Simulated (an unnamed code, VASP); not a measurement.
# One calculation of MgSe, two programs

File INCAR:

```
SYSTEM = MgSe
PREC = Accurate
ENCUT = 600
EDIFF = 1E-6
ISMEAR = 0
SIGMA = 0.01
LREAL = .False.
LASPH = .True.
NELM = 120
ALGO = Normal
ISIF = 2
LWAVE = .False.
LCHARG = .True.
GGA = PS
LELF = .True.
LVHAR = .True.
NBANDS = 11
GGA_COMPAT = .False.
```

KPOINTS

```
Automatic mesh
0
Gamma
  6 6 6
  0 0 0
```

Contents of POSCAR:

```
MgSe
1.0
   -0.0360252731      2.9621913415      2.9621913415
    2.9621913415     -0.0360252731      2.9621913415
    2.9621913415      2.9621913415     -0.0360252731
Mg Se
1 1
Direct
   -0.0011573846     -0.0011573846     -0.0011573846
    0.2511573846      0.2511573846      0.2511573846
```

Input for the unnamed code:

```yaml
crystal:
  lattice:
    - [-0.0360252814, 2.9621913352, 2.9621913352]
    - [2.9621913352, -0.0360252814, 2.9621913352]
    - [2.9621913352, 2.9621913352, -0.0360252814]
  atoms:
    - { symbol: Mg, position: [-0.0011573845, -0.0011573845, -0.0011573845] }
    - { symbol: Se, position: [0.2511573845, 0.2511573845, 0.2511573845] }
basis:
  ecutwfc: 600.0
kpoints:
  mp_grid: { grid: [6, 6, 6] }
  band_path:
    path:
      - [0.0, 0.0, 0.0]
      - [0.0, 0.0, 0.0]
      - [0.5, 0.5, 0.0]
      - [0.0, 0.5, 0.5]
      - [0.5, 0.5, 0.5]
      - [0.0, 0.0, 0.5]
      - [-0.004049015, 0.004049015, 0.0]
      - [0.004049015, -0.004049015, 0.0]
      - [-0.004049015, 0.004049015, 0.0]
      - [0.004049015, -0.004049015, 0.0]
    npoints: 1
hamiltonian:
  xc: pbesol
  pseudopotentials: { kind: paw, paw: { folder: soft_1 } }
scf:
  occupations: { method: fixed }
  n_extra_bands: 5
output:
  forces: true
  stress: true
  eigenvalues: true
```

Alike in both runs: task single point; functional PBEsol; k mesh 6 × 6 × 6; no spin polarisation.

```csv
,VASP,unnamed code
version,VASP 6.6.1,unnamed code
potentials or method,"VASP PAW PBE potentials, release 64 (Mg, Se), cutoff 600 eV","scalar-relativistic, plane waves, PAW"
occupations,"gaussian, width 0.01 eV",fixed
valence electrons in the cell,8,26
```

|  | VASP | unnamed code | unnamed code less VASP |
| --- | --- | --- | --- |
| gap on the k mesh at the Fermi level (eV) | 2.40 | 2.40 | -0.002 |
| least direct gap on the mesh (eV) | 2.40 | 2.40 | -0.002 |
| pressure (GPa) | -0.6 | -0.5 | 0.00 |
| traceless stress, the component that is largest in VASP (GPa) | 0.27 | 0.27 | -0.002 |

VASP's potentials were made for PBE, not for PBEsol, and the unnamed code warns of the same on its side. VASP's potentials hold 8 valence electrons a cell and the unnamed code's 26, so a difference there can come from the potentials and not from the codes.

How long it took:

|  | unnamed code | VASP |
| --- | --- | --- |
| wall time | 1.3 s | not given |
| run on | 4 threads | 1 core |
| processor | Intel Xeon Platinum 8559C (Emerald Rapids) | AMD EPYC 9R14 (Zen 4) |
| launch command | `dft run input.yaml --threads 4 --pin off --max-ram 10240MiB --backend cpu --events-out ev --progress --plain --runs-dir out` | `mpirun -np 1 vasp_std > vasp.out` |

Each time is that of a single run on a shared host, so it is rough. A run may also have computed things that aren't shown. The unnamed code was a development build. These times show the scale of the cost.
